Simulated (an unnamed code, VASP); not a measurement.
# One calculation of NaFe2P2, two programs

```
Fe P Na
1.0
     1.80821    3.13191    0.00000
    -1.80821    3.13191    0.00000
     0.00000    0.00000    6.91067
Fe P Na
2 2 1
Direct
  0.33333 0.33333 0.61699
  0.66667 0.66667 0.38301
  0.33333 0.33333 0.30113
  0.66667 0.66667 0.69887
  0.00000 0.00000 0.00000
```

Alike in both runs: functional r2SCAN; k mesh 5 × 5 × 3; occupations fermi-dirac, width 0.1472 eV; no spin polarisation.

The unnamed code relaxed the structure, and its values are those at the end. VASP's run is a single point on that final structure, the one shown.

|  | VASP | unnamed code |
| --- | --- | --- |
| version | VASP 6.6.1 | unnamed code |
| potentials or method | VASP PAW PBE potentials, release 64 (Fe, P, Na_pv) | PAW plane waves |
| plane-wave cutoff (eV) | 520 | 500 |
| valence electrons in the cell | 33 | 51 |

```csv
,VASP,unnamed code,unnamed code less VASP
gap on the k mesh at the Fermi level (eV),none,none,-
pressure (GPa),0.1,0.0,-0.11
rms of the force components (eV/Å),0.015,0.002,-0.0129
```

VASP's potentials were made for PBE, not for r2SCAN. A gap of «none» marks a metal or a gap that the smearing closes. VASP's potentials hold 33 valence electrons a cell and the unnamed code's 51, so a difference there can come from the potentials and not from the codes. The unnamed code's warnings: structure snapped to symmetry.

The k mesh is coarse, so the values compare programs but aren't converged.

Cost of the runs:

|  | unnamed code | VASP |
| --- | --- | --- |
| wall time | 30 s | not given |
| run on | 1 thread | 1 core |
| processor | Intel Xeon Platinum 8559C (Emerald Rapids) | virtual AMD Turin |
| launch command | `dft run input.yaml --threads 1 --pin off --max-ram 2560MiB --backend cpu --events-out ev --progress --plain --runs-dir out` | `mpirun -np 1 vasp_std > vasp.out` |

Each time is that of a single run on a shared host, so it is rough. The unnamed code's time covers its whole relaxation, of 7 steps. The unnamed code was a development build. These times show the scale of the cost.
